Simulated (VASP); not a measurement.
# Y2Os in VASP: a series of runs

Runs on Y2Os. Level: PBE. Tasks: single point.

Everything below comes from runs of VASP 6.6.1. Logs are shortened: lines on timing, memory, paths and dates and some standing lists are left out, and cuts for length are marked.

**1. The cell of the first run**

It takes space group Fm-3m (No. 225, cubic). Conventional cell: a = 5.873 Å, b = 5.873 Å, c = 5.873 Å, α = 90.00°, β = 90.00°, γ = 90.00°. Y (site symmetry -43m) has 4 Os at 2.54 Å and 6 Y at 2.94 Å within 3.4 Å. Os (site symmetry m-3m) has 8 Y at 2.54 Å within 3.4 Å.

The cell was generated, and may not be a known phase.

**2. Single point, PBE**

Input file INCAR:

```
ALGO = Normal
EDIFF = 1E-6
ENCUT = 600
GGA = PE
GGA_COMPAT = F
ISIF = 2
ISMEAR = 0
LASPH = T
LCHARG = F
LREAL = F
LWAVE = F
NBANDS = 22
NELM = 120
PREC = Accurate
SIGMA = 0.1
```

Input file KPOINTS:

```
k-points
0
Gamma
  6 6 6
```

Input file POSCAR:

```
Y2Os
1.0
    0.0000000000      2.9364682300      2.9364682300
    2.9364682300      0.0000000000      2.9364682300
    2.9364682300      2.9364682300      0.0000000000
Y Os
2 1
Direct
    0.2500000000      0.2500000000      0.2500000000
    0.7500000000      0.7500000000      0.7500000000
    0.0000000000      0.0000000000      0.0000000000
```

Potentials or basis: VASP PAW PBE potentials, release 64 (Y_sv, Os).

On the command line:

```
> cat potpaw_PBE.64/Y_sv/POTCAR potpaw_PBE.64/Os/POTCAR > POTCAR
> mpirun -np 1 vasp_std > vasp.out
```

OUTCAR:

```text
EDIFF = 1E-6
   ENCUT = 600
   GGA = PE
   ISIF = 2
   ISMEAR = 0
   LASPH = T
   LREAL = F
   NELM = 120
   PREC = Accurate

 ion  position               nearest neighbor table
   1  0.250  0.250  0.250-   3 2.54   3 2.54   3 2.54   3 2.54   2 2.94   2 2.94   2 2.94   2 2.94
                             2 2.94   2 2.94
   2  0.750  0.750  0.750-   3 2.54   3 2.54   3 2.54   3 2.54   1 2.94   1 2.94   1 2.94   1 2.94
                             1 2.94   1 2.94
   3  0.000  0.000  0.000-   2 2.54   2 2.54   2 2.54   1 2.54   2 2.54   1 2.54   1 2.54   1 2.54

  LATTYP: Found a face centered cubic cell.
 ALAT       =     5.8729364600

  Lattice vectors:

 A1 = (   0.0000000000,   2.9364682300,   2.9364682300)
 A2 = (   2.9364682300,   0.0000000000,   2.9364682300)
 A3 = (   2.9364682300,   2.9364682300,   0.0000000000)

Analysis of symmetry for initial positions (statically):
=====================================================================
 Subroutine PRICEL returns:
 Original cell was already a primitive cell.

 Routine SETGRP: Setting up the symmetry group for a
 face centered cubic supercell.

 Subroutine GETGRP returns: Found 48 space group operations
 (whereof 48 operations were pure point group operations)
 out of a pool of 48 trial point group operations.

The static configuration has the point symmetry O_h .

Analysis of symmetry for dynamics (positions and initial velocities):
=====================================================================
 Subroutine PRICEL returns:
 Original cell was already a primitive cell.

 Routine SETGRP: Setting up the symmetry group for a
 face centered cubic supercell.

 Subroutine GETGRP returns: Found 48 space group operations
 (whereof 48 operations were pure point group operations)
 out of a pool of 48 trial point group operations.

The dynamic configuration has the point symmetry O_h .

 Subroutine INISYM returns: Found 48 space group operations
 (whereof 48 operations are pure point group operations),
 and found     1 'primitive' translations

----------------------------------------------------------------------------------------

                                     Primitive cell

  volume of cell :      50.6414

  direct lattice vectors                    reciprocal lattice vectors
     0.000000000  2.936468230  2.936468230    -0.170272573  0.170272573  0.170272573
     2.936468230  0.000000000  2.936468230     0.170272573 -0.170272573  0.170272573
     2.936468230  2.936468230  0.000000000     0.170272573  0.170272573 -0.170272573

  length of vectors
     4.152793196  4.152793196  4.152793196     0.294920747  0.294920747  0.294920747

  position of ions in fractional coordinates (direct lattice)
     0.250000000  0.250000000  0.250000000
     0.750000000  0.750000000  0.750000000
     0.000000000  0.000000000  0.000000000

  ion indices of the primitive-cell ions
   primitive index   ion index
                 1           1
                 2           2
                 3           3

----------------------------------------------------------------------------------------

 KPOINTS: k-points

Automatic generation of k-mesh.
 Grid dimensions read from file:
 generate k-points for:    6    6    6

 Generating k-lattice:

  Cartesian coordinates                     Fractional coordinates (reciprocal lattice)
    -0.028378762  0.028378762  0.028378762     0.166666667  0.000000000  0.000000000
     0.028378762 -0.028378762  0.028378762     0.000000000  0.166666667  0.000000000
     0.028378762  0.028378762 -0.028378762     0.000000000  0.000000000  0.166666667

  Length of vectors
     0.049153458  0.049153458  0.049153458

  Shift w.r.t. Gamma in fractional coordinates (k-lattice)
     0.000000000  0.000000000  0.000000000

 Subroutine IBZKPT returns following result:
 ===========================================

 Found     16 irreducible k-points:

 Following reciprocal coordinates:
            Coordinates               Weight
  0.000000  0.000000  0.000000      1.000000
  0.166667  0.000000  0.000000      8.000000
  0.333333  0.000000  0.000000      8.000000
  0.500000  0.000000  0.000000      4.000000
  0.166667  0.166667  0.000000      6.000000
  0.333333  0.166667  0.000000     24.000000
[... 8 lines left out ...]
 -0.333333  0.333333  0.166667     24.000000
 -0.333333  0.500000  0.166667     12.000000
   k-points           NKPTS =     16   k-points in BZ     NKDIM =     16   number of bands    NBANDS=     22
   number of dos      NEDOS =    301   number of ions     NIONS =      3
   total plane-waves  NPLWV =  46656
   dimension x,y,z NGX =    36 NGY =   36 NGZ =   36
   dimension x,y,z NGXF=    72 NGYF=   72 NGZF=   72
   ions per type =               2   1
   NGX,Y,Z   is equivalent  to a cutoff of  14.41, 14.41, 14.41 a.u.
   NGXF,Y,Z  is equivalent  to a cutoff of  28.82, 28.82, 28.82 a.u.
 SYSTEM =  unknown system
   PREC   = accura    normal or accurate (medium, high low for compatibility)
   ISTART =      0    job   : 0-new  1-cont  2-samecut
   ICHARG =      2    charge: 1-file 2-atom 10-const
   ISPIN  =      1    spin polarized calculation?
   LNONCOLLINEAR =      F non collinear calculations
   LSORBIT =      F    spin-orbit coupling
   LASPH  =      T    aspherical Exc in radial PAW
   ENCUT  =  600.0 eV  44.10 Ry    6.64 a.u.   8.29  8.29  8.29*2*pi/ulx,y,z
   NELM   =    120;   NELMIN=  2; NELMDL= -5     # of ELM steps
   EDIFF  = 0.1E-05   stopping-criterion for ELM
   LREAL  =      F    real-space projection
   EDIFFG = 0.1E-04   stopping-criterion for IOM
   NSW    =      0    number of steps for IOM
   IBRION =     -1    ionic relax: 0-MD 1-quasi-New 2-CG
   NFREE  =      0    steps in history (QN), initial steepest desc. (CG)
   ISIF   =      2    stress and relaxation
   ISYM   =      2    0-nonsym 1-usesym 2-fastsym
   POTIM  = 0.5000    time-step for ionic-motion
   TEBEG  =    0.0;   TEEND  =   0.0 temperature during run
   PSTRESS=    0.0 pullay stress
   NELECT =      30.0000    total number of electrons
   NUPDOWN=      -1.0000    fix difference up-down
   EMIN   =  10.00;   EMAX   =-10.00  energy-range for DOS
   EFERMI =   0.00;   METHOD = LEGACY
   ISMEAR =     0;   SIGMA  =   0.10  broadening in eV -4-tet -1-fermi 0-gaus
   EFERMI_NEDOS =   21; number of points for ismear=-14 and -15
   IALGO  =     38    algorithm
   IMIX   =      4    mixing-type and parameters
     AMIX     =   0.40;   BMIX     =  1.00
     AMIX_MAG =   1.60;   BMIX_MAG =  1.00
  volume/ion in A,a.u.               =      16.88       113.92
  Fermi-wavevector in a.u.,A,eV,Ry     =   1.374928  2.598237 25.720819  1.890427
  Thomas-Fermi vector in A             =   2.500310
   LORBIT       =      0    0 simple, 1 ext, 2 COOP (PROOUT), +10 PAW based schemes
   GGA     = PE    functional components
   LHFCALC =     F    Hartree Fock is set to
   AEXX    =    0.0000 exact exchange contribution
   IVDW    =     0    specifies the selected vdW correction
   LEPSILON=     F    determine dielectric tensor
   LRPA    =     F    only Hartree local field effects (RPA)
 non-spin polarized calculation
 Gauss-broadening in eV      SIGMA  =   0.10
  energy-cutoff  :      600.00
  volume of cell :       50.64
 maximum number of plane-waves:      1711
 NGX is ok and might be reduce to    36
   NGX = 17   NGY = 17   NGZ = 17

 number of electron      30.0000002 magnetization

 Free energy of the ion-electron system (eV)
  ---------------------------------------------------
  ext. energy  EPLUGINS =         0.00000000
  ---------------------------------------------------
  free energy    TOTEN  =       -19.85416073 eV

  energy without entropy =      -19.85079074  energy(sigma->0) =      -19.85247574

 E-fermi :   7.2955     XC(G=0): -12.3337

 val. band max:        6.8663499407   @ k =  -0.1667   0.1667   0.0000
 cond. band min:       7.3719536472   @ k =   0.1667   0.1667   0.0000
 fundamental gap:      0.5056037066
 Fermi energy:         7.2954882875

 k-point     1 :       0.0000    0.0000    0.0000
  band No.  band energies     occupation
      1     -34.7932      2.00000
      2     -34.1023      2.00000
      3     -15.5417      2.00000
      4     -15.5417      2.00000
      5     -15.5417      2.00000
      6     -14.0548      2.00000
[... 14 lines left out ...]
     21      15.1255      0.00000
     22      15.1255      0.00000

 k-point     2 :       0.1667    0.0000    0.0000
  band No.  band energies     occupation
      1     -34.7400      2.00000
      2     -34.1489      2.00000
      3     -15.4529      2.00000
      4     -15.4529      2.00000
      5     -15.4218      2.00000
      6     -14.2509      2.00000
[... 14 lines left out ...]
     21      14.0297      0.00000
     22      14.0297      0.00000

 k-point     3 :       0.3333    0.0000    0.0000
  band No.  band energies     occupation
      1     -34.6042      2.00000
      2     -34.2705      2.00000
      3     -15.2103      2.00000
      4     -15.2103      2.00000
      5     -15.1708      2.00000
      6     -14.6337      2.00000
[... 14 lines left out ...]
     21      12.4808      0.00000
     22      12.4808      0.00000

 k-point     4 :       0.5000    0.0000    0.0000
  band No.  band energies     occupation
      1     -34.4513      2.00000
      2     -34.4159      2.00000
      3     -15.0036      2.00000
      4     -14.9438      2.00000
      5     -14.9438      2.00000
      6     -14.8579      2.00000
[... 14 lines left out ...]
     21      11.9741      0.00000
     22      11.9741      0.00000

 k-point     5 :       0.1667    0.1667    0.0000
  band No.  band energies     occupation
      1     -34.7252      2.00000
      2     -34.1607      2.00000
      3     -15.5496      2.00000
      4     -15.5496      2.00000
      5     -15.1333      2.00000
      6     -14.6230      2.00000
[... 217 lines left out ...]
 k-point    14 :       0.5000    0.3333    0.1667
  band No.  band energies     occupation
      1     -34.5346      2.00000
      2     -34.3243      2.00000
      3     -15.6706      2.00000
      4     -15.5171      2.00000
      5     -15.1886      2.00000
      6     -14.4656      2.00000
[... 14 lines left out ...]
     21      11.9779      0.00000
     22      12.1059      0.00000

 k-point    15 :      -0.3333    0.3333    0.1667
  band No.  band energies     occupation
      1     -34.4304      2.00000
      2     -34.4215      2.00000
      3     -15.7723      2.00000
      4     -15.6352      2.00000
      5     -14.8576      2.00000
      6     -14.8118      2.00000
[... 14 lines left out ...]
     21      12.1260      0.00000
     22      12.1494      0.00000

 k-point    16 :      -0.3333    0.5000    0.1667
  band No.  band energies     occupation
      1     -34.4689      2.00000
      2     -34.3772      2.00000
      3     -15.9729      2.00000
      4     -15.6744      2.00000
      5     -15.2018      2.00000
      6     -14.4227      2.00000
[... 14 lines left out ...]
     21      12.0391      0.00000
     22      12.6960      0.00000

------------------------ aborting loop because EDIFF is reached ----------------------------------------

  FORCE on cell =-STRESS in cart. coord.  units (eV):
  Direction    XX          YY          ZZ          XY          YZ          ZX
  --------------------------------------------------------------------------------------
  -------------------------------------------------------------------------------------
  Total       25.8753894     25.8753894     25.8753894      0.0000000      0.0000000     -0.0000000
  in kB      818.6373604    818.6373604    818.6373604      0.0000000      0.0000000     -0.0000000
  external PRESSURE =     818.6373604 kB  Pullay stress =       0.0000000 kB

 VOLUME and BASIS-vectors are now :
 -----------------------------------------------------------------------------
  energy-cutoff  :      600.00
  volume of cell :       50.64
      direct lattice vectors                 reciprocal lattice vectors
     0.000000000  2.936468230  2.936468230    -0.170272573  0.170272573  0.170272573
     2.936468230  0.000000000  2.936468230     0.170272573 -0.170272573  0.170272573
     2.936468230  2.936468230  0.000000000     0.170272573  0.170272573 -0.170272573

 POSITION                                       TOTAL-FORCE (eV/Angst)
 -----------------------------------------------------------------------------------
      1.46823      1.46823      1.46823         0.000000      0.000000     -0.000000
      4.40470      4.40470      4.40470        -0.000000     -0.000000      0.000000
      0.00000      0.00000      0.00000         0.000000      0.000000      0.000000
 -----------------------------------------------------------------------------------
    total drift:                                0.000000      0.000000      0.000000

  FREE ENERGIE OF THE ION-ELECTRON SYSTEM (eV)
  ---------------------------------------------------
  free  energy   TOTEN  =       -19.8541607300 eV

  energy  without entropy=      -19.8507907433  energy(sigma->0) =      -19.85247574
```

Wall time 63 s (1 thread of Intel Xeon (Emerald Rapids), shared host); peak memory 0.22 GiB.

What came out:

- Free energy: -19.8542 eV
- Pressure: 81.9 GPa
- Band gap on the k mesh: zero (bands 15 and 16 overlap by 1.87 eV)

Caveat: the cell stands under pressure; spin-orbit coupling is left out, which moves the levels of the heavy elements.

**3. Single point, PBE**

Input file INCAR:

```
SYSTEM = Y2Os
ALGO = Fast
EDIFF = 1E-6
ENCUT = 520
GGA = PE
ISIF = 2
ISMEAR = 0
LASPH = .TRUE.
LCHARG = .FALSE.
LREAL = .FALSE.
LWAVE = .FALSE.
NBANDS = 39
NELM = 100
PREC = Accurate
SIGMA = 0.2
```

Input file KPOINTS:

```
k-points
0
G
  6 6 6
  0 0 0
```

Input file POSCAR:

```
Y2Os
1.0
    0.0000000000     -3.3896953352     -3.3896953352
   -3.3896953352      0.0000000000     -3.3896953352
    3.3896953352      3.3896953352     -6.7793906704
Y Os
4 2
Direct
    0.6250000000      0.6250000000      0.1250000000
    0.1250000000      0.1250000000      0.6250000000
    0.8750000000      0.8750000000      0.3750000000
    0.3750000000      0.3750000000      0.8750000000
    0.5000000000      0.5000000000      0.5000000000
    0.0000000000      0.0000000000      0.0000000000
```

Potentials or basis: VASP PAW PBE potentials, release 64 (Y_sv, Os).

On the command line:

```
> cat potpaw_PBE.64/Y_sv/POTCAR potpaw_PBE.64/Os/POTCAR > POTCAR
> mpirun -np 1 vasp_std > vasp.out
```

It took 8.5 min on 1 thread of Intel Xeon Platinum 8488C (Sapphire Rapids), shared host; peak memory 0.38 GiB.

It converged, with:

```yaml
Free_energy: -49.3297 eV
Pressure: -0.1 GPa
Band_gap_on_the_k_mesh: zero (bands 30 and 31 overlap by 0.35 eV)
```

Levels at points of the mesh, in eV from the Fermi level:
```csv
k point,band 28,band 29,band 30,band 31,band 32,band 33
"(0.00, 0.00, 0.00)",-1.02,-1.02,-0.34,-0.34,-0.34,0.98
"(0.50, 0.00, 0.00)",-1.24,-0.51,-0.51,0.93,0.93,1.47
"(0.50, 0.50, 0.00)",-1.35,-1.35,-0.71,0.67,0.98,0.98
"(0.00, 0.00, 0.50)",-1.22,-0.56,-0.56,0.27,0.27,0.27
```

Caveat: spin-orbit coupling is left out, which moves the levels of the heavy elements.

**4. Single point, PBE**

Input file INCAR:

```
PREC = Accurate ; ENCUT = 520
EDIFF = 1E-7 ; ISMEAR = 0
SIGMA = 0.2 ; LREAL = F
LASPH = T ; NELM = 80
ALGO = Fast ; ISIF = 2
LWAVE = F ; LCHARG = F
GGA = PE ; NBANDS = 39
```

Input file KPOINTS:

```
Automatic mesh
0
Gamma
  6 6 6
```

Input file POSCAR:

```
Y2Os
1.0
   -0.0000242046     -3.4072378303     -3.4064316394
   -3.4053159856     -0.0021668034     -3.4043683374
    3.3453593297      3.3420745401     -6.7504483070
Y Os
4 2
Direct
    0.6251062315      0.6251936180      0.1246173070
    0.1250647820      0.1251235722      0.6246976204
    0.8748287052      0.8748821141      0.3753928510
    0.3750087428      0.3747919160      0.8752866732
    0.4999814792      0.4999294546      0.5000024487
    0.0000100594      0.0000793251      0.0000030997
```

On the command line:

```
> cat potpaw_PBE.64/Y_sv/POTCAR potpaw_PBE.64/Os/POTCAR > POTCAR
> mpirun -np 1 vasp_std > vasp.out
```

It took 33 min on 1 thread of Intel Xeon Platinum 8488C (Sapphire Rapids), shared host; peak memory 0.7 GiB.

It converged, with:

* Free energy: -49.3283 eV
* Pressure: -0.2 GPa
* Largest force: 0.004 eV/Å
* Band gap on the k mesh: zero (bands 30 and 31 overlap by 0.40 eV)

Forces on the atoms (eV/Å):
```
Y    0.002  0.001 -0.002
Y    0.000  0.000  0.000
Y   -0.001 -0.003  0.002
Y   -0.002  0.002 -0.001
Os  -0.002  0.000 -0.001
Os   0.002  0.000  0.002
```

Stress tensor (GPa, compression positive):
```
-0.15  0.11 -0.10
 0.11 -0.16 -0.12
-0.10 -0.12 -0.15
```

Levels at points of the mesh, in eV from the Fermi level:
```tsv
k point	band 28	band 29	band 30	band 31	band 32	band 33
(0.00, 0.00, 0.00)	-1.01	-1.01	-0.37	-0.37	-0.28	0.95
(0.50, 0.00, 0.00)	-1.25	-0.52	-0.52	0.97	0.97	1.49
(0.00, 0.50, 0.00)	-1.25	-0.52	-0.52	0.97	0.97	1.48
(0.50, 0.50, 0.00)	-1.36	-1.34	-0.71	0.68	0.96	1.01
(0.00, 0.00, 0.50)	-1.21	-0.51	-0.51	0.24	0.24	0.24
(0.50, 0.00, 0.50)	-1.36	-1.34	-0.71	0.68	0.96	1.01
(0.00, 0.50, 0.50)	-1.36	-1.34	-0.71	0.68	0.95	1.01
(0.50, 0.50, 0.50)	-1.25	-0.52	-0.52	0.97	0.97	1.49
```

Caveat: spin-orbit coupling is left out, which moves the levels of the heavy elements.

**5. Summary**

```tsv
cell	cutoff (eV)	smearing	gap on the mesh (eV)	pressure (GPa)
a = 4.153 Å, angles 60.0°, 3 atoms, atomic positions A	600	gaussian 0.1 eV	none	81.9
a = 4.794, b = 4.794, c = 8.303 Å, angles 73.2, 73.2, 60.0°, 6 atoms, atomic positions B	520	gaussian 0.2 eV	none	-0.1
a = 4.818, b = 4.815, c = 8.242 Å, angles 73.0, 73.0, 60.0°, 6 atoms, atomic positions C	520	gaussian 0.2 eV	none	-0.2
```

Alike in all rows: task single point; level PBE; potentials or basis VASP PAW PBE potentials, release 64 (Y_sv, Os); no spin polarisation; k mesh 6 × 6 × 6.

Caveats: spin-orbit coupling is left out, which moves the levels of the heavy elements; the cell stands under pressure (at least some runs).

Absolute energies hang on the potentials; compare differences alone.

The gap in the log of VASP goes by the Fermi energy; the results here count the filled bands.